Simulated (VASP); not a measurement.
# La2AlCo2C (Immm) in VASP: further runs, part 2 of 2

VASP 6.6.1. Earlier steps stand in the parts before.

### Step 3. Single point, PBE

This run uses another cell than the first one: it holds 6 atoms, not 24.

File INCAR:

```
SYSTEM = La2AlCo2C
PREC = Accurate
ENCUT = 520
EDIFF = 1E-6
ISMEAR = 0
SIGMA = 0.05
LREAL = .FALSE.
LASPH = .TRUE.
NELM = 80
ALGO = Normal
ISIF = 2
LWAVE = .FALSE.
LCHARG = .FALSE.
GGA = PE
NBANDS = 32
```

File KPOINTS:

```
regular mesh
0
G
  10 10 10
  0 0 0
```

File POSCAR:

```
La2AlCo2C
1.0
   -2.0964994594      3.0489894569      4.5002684970
    2.0964994594     -3.0489894569      4.5002684970
    2.0964994594      3.0489894569     -4.5002684970
La Al Co C
2 1 2 1
Direct
    0.1920984917      0.6920984917      0.5000000000
    0.8079015083      0.3079015083      0.5000000000
    0.5000000000      0.5000000000      0.0000000000
    0.2901510773      0.0000000000      0.2901510773
    0.7098489227      0.0000000000      0.7098489227
    0.0000000000      0.0000000000      0.0000000000
```

Potentials or basis: VASP PAW PBE potentials, release 64 (La, Al, Co, C).

Command:

```sh
$ cat potpaw_PBE.64/La/POTCAR potpaw_PBE.64/Al/POTCAR potpaw_PBE.64/Co/POTCAR potpaw_PBE.64/C/POTCAR > POTCAR
$ mpirun -np 1 vasp_std > vasp.out
```

OUTCAR:

```text
SYSTEM = La2AlCo2C
   PREC = Accurate
   ENCUT = 520
   EDIFF = 1E-6
   ISMEAR = 0
   LREAL = .FALSE.
   LASPH = .TRUE.
   NELM = 80
   ISIF = 2
   GGA = PE

 ion  position               nearest neighbor table
   1  0.192  0.692  0.500-   6 2.72   6 2.72   5 3.05   4 3.05   4 3.24   4 3.24   5 3.24   5 3.24
                             2 3.46   3 3.47   3 3.47   3 3.51   3 3.51
   2  0.808  0.308  0.500-   6 2.72   6 2.72   5 3.05   4 3.05   5 3.24   5 3.24   4 3.24   4 3.24
                             1 3.46   3 3.47   3 3.47   3 3.51   3 3.51
   3  0.500  0.500  0.000-   5 2.46   4 2.46   5 2.46   4 2.46   1 3.47   2 3.47   2 3.47   1 3.47
                             1 3.51   1 3.51   2 3.51   2 3.51
   4  0.290  0.000  0.290-   6 1.77   3 2.46   3 2.46   5 2.56   1 3.05   2 3.05   2 3.24   1 3.24
                             1 3.24   2 3.24
   5  0.710  0.000  0.710-   6 1.77   3 2.46   3 2.46   4 2.56   2 3.05   1 3.05   1 3.24   2 3.24
                             2 3.24   1 3.24
   6  0.000  0.000  0.000-   4 1.77   5 1.77   2 2.72   1 2.72   1 2.72   2 2.72

  LATTYP: Found a body centered orthorhombic cell.
 ALAT       =     4.1929989188
 B/A-ratio  =     1.4543239891
 C/A-ratio  =     2.1465631564

  Lattice vectors:

[... 191 lines left out ...]
 fundamental gap:      0.0037573451
 Fermi energy:         8.4363941554

 k-point     1 :       0.0000    0.0000    0.0000
  band No.  band energies     occupation
      1     -24.1347      2.00000
      2     -23.9502      2.00000
      3      -8.3393      2.00000
      4      -8.2012      2.00000
      5      -7.7729      2.00000
      6      -7.6499      2.00000
[... 829 lines left out ...]
     31      10.4790      0.00000
     32      10.6386      0.00000

 [... further k-points ...]

------------------------ aborting loop because EDIFF is reached ----------------------------------------

  FORCE on cell =-STRESS in cart. coord.  units (eV):
  Direction    XX          YY          ZZ          XY          YZ          ZX
  --------------------------------------------------------------------------------------
  -------------------------------------------------------------------------------------
  Total       -0.1107754      0.2089275     -0.1745705      0.0000000      0.0000000      0.0000000
  in kB       -1.5424282      2.9090892     -2.4307060      0.0000000      0.0000000      0.0000000
  external PRESSURE =      -0.3546817 kB  Pullay stress =       0.0000000 kB

 VOLUME and BASIS-vectors are now :
 -----------------------------------------------------------------------------
  energy-cutoff  :      520.00
  volume of cell :      115.07
      direct lattice vectors                 reciprocal lattice vectors
    -2.096499459  3.048989457  4.500268497     0.000000000  0.163988760  0.111104482
     2.096499459 -3.048989457  4.500268497     0.238492787  0.000000000  0.111104482
     2.096499459  3.048989457 -4.500268497     0.238492787  0.163988760  0.000000000

 POSITION                                       TOTAL-FORCE (eV/Angst)
 -----------------------------------------------------------------------------------
      2.09650      0.00000      1.72899         0.000000     -0.000000      0.006559
      0.00000      3.04899      2.77128        -0.000000     -0.000000     -0.006559
      0.00000      0.00000      4.50027        -0.000000     -0.000000      0.000000
      0.00000      1.76934      0.00000        -0.000000      0.045738     -0.000000
      0.00000      4.32864      0.00000         0.000000     -0.045738      0.000000
      0.00000      0.00000      0.00000        -0.000000     -0.000000      0.000000
 -----------------------------------------------------------------------------------
    total drift:                                0.000000      0.000000     -0.000000

  FREE ENERGIE OF THE ION-ELECTRON SYSTEM (eV)
  ---------------------------------------------------
  free  energy   TOTEN  =       -38.9545919937 eV

  energy  without entropy=      -38.9497936302  energy(sigma->0) =      -38.95219281
```

stdout:

```text
POSCAR found type information on POSCAR LaAlCoC
 POSCAR found :  4 types and       6 ions
 scaLAPACK will be used
 LDA part: xc-table for (Slater+PW92), standard interpolation
 POSCAR, INCAR and KPOINTS ok, starting setup
 FFT: planning ... GRIDC
 FFT: planning ... GRID_SOFT
 FFT: planning ... GRID
 WAVECAR not read
 entering main loop
```

It took 14 min on 1 thread of Intel Xeon 6975P-C (Granite Rapids), shared host; peak memory 0.85 GiB.

Results:

```yaml
Free_energy: -38.9546 eV
Pressure: 0.0 GPa
Largest_force: 0.046 eV/Å
Band_gap_on_the_k_mesh: zero (an odd number of electrons rules out a gap without spin polarisation)
```

Forces on the atoms (eV/Å):
```
La   0.000  0.000  0.007
La   0.000  0.000 -0.007
Al   0.000  0.000  0.000
Co   0.000  0.046  0.000
Co   0.000 -0.046  0.000
C    0.000  0.000  0.000
```

Stress tensor (GPa, compression positive):
```
-0.15  0.00  0.00
 0.00  0.29  0.00
 0.00  0.00 -0.24
```

Caveat: spin-orbit coupling is left out, which moves the levels of the heavy elements; the run has no spin polarisation.

The gap in the log of VASP goes by the Fermi energy; the results here count the filled bands.